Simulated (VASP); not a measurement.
Set up this calculation in VASP 6.6.1, as the native input.

```
Task                               : single point
Functional                         : HSE06
Potentials or basis                : VASP PAW PBE potentials, release 64 (Ba_sv, O)
Cutoff                             : 520 eV
k mesh                             : 6 × 6 × 6
Occupations                        : gaussian, width 0.01 eV
Spin                               : no spin polarisation
Dipole correction                  : no
Grid for exact exchange (PRECFOCK) : Normal
Further INCAR settings             : ALGO = Normal; EDIFF = 1e-06; NBANDS = 15
Share of exact exchange            : 0.25
Screening parameter                : 0.2079 1/Å
```

The system is BaO.

```
Ba O
1.0
     0.00000    2.82738    2.82738
     2.82738    0.00000    2.82738
     2.82738    2.82738    0.00000
Ba O
1 1
Direct
  0.00000 0.00000 0.00000
  0.50000 0.50000 0.50000
```

This cell differs from its parent crystal: strain +2.0%.

One way to write it, as run:

POSCAR

```
BaO
1.0
    0.0000000000      2.8273815352      2.8273815352
    2.8273815352      0.0000000000      2.8273815352
    2.8273815352      2.8273815352      0.0000000000
Ba O
1 1
Direct
    0.0000000000      0.0000000000      0.0000000000
    0.5000000000      0.5000000000      0.5000000000
```

INCAR.step1

```
SYSTEM = BaO
PREC = Accurate
ENCUT = 520
EDIFF = 1E-5
ISMEAR = 0
SIGMA = 0.01
LREAL = .FALSE.
LASPH = .TRUE.
NELM = 120
ALGO = Normal
ISIF = 2
LWAVE = .TRUE.
LCHARG = .FALSE.
GGA = PE
NBANDS = 15
GGA_COMPAT = .FALSE.
```

INCAR.step2

```
SYSTEM = BaO
PREC = Accurate
ENCUT = 520
EDIFF = 1E-6
ISMEAR = 0
SIGMA = 0.01
LREAL = .FALSE.
LASPH = .TRUE.
NELM = 120
ALGO = Normal
ISIF = 2
LWAVE = .FALSE.
LCHARG = .FALSE.
GGA = PE
LHFCALC = .TRUE.
HFSCREEN = 0.2079
PRECFOCK = Normal
ISTART = 1
NBANDS = 15
GGA_COMPAT = .FALSE.
```

KPOINTS

```
Automatic mesh
0
G
  6 6 6
  0 0 0
```

Potentials or basis: VASP PAW PBE potentials, release 64 (Ba_sv, O).

Command:

```console
$ cat potpaw_PBE.64/Ba_sv/POTCAR potpaw_PBE.64/O/POTCAR > POTCAR
$ cp INCAR.step1 INCAR
$ mpirun -np 1 vasp_std > vasp.out
$ cp INCAR.step2 INCAR
$ mpirun -np 1 vasp_std > vasp.out
```

Results of the run:

```yaml
Pressure: -3.0 GPa
Band_gap_on_the_k_mesh: 3.44 eV
```

Caveat: the cell differs from its parent crystal (strain +2.0%); the cell stands under tension; the PAW data sets were made with another functional, which shifts forces and pressure a little; spin-orbit coupling is left out, which moves the levels of the heavy elements.

It took 62 min on 1 thread of Oxide Virtual Turin-like Processor, with other jobs on the host, peak memory 0.26 GiB.
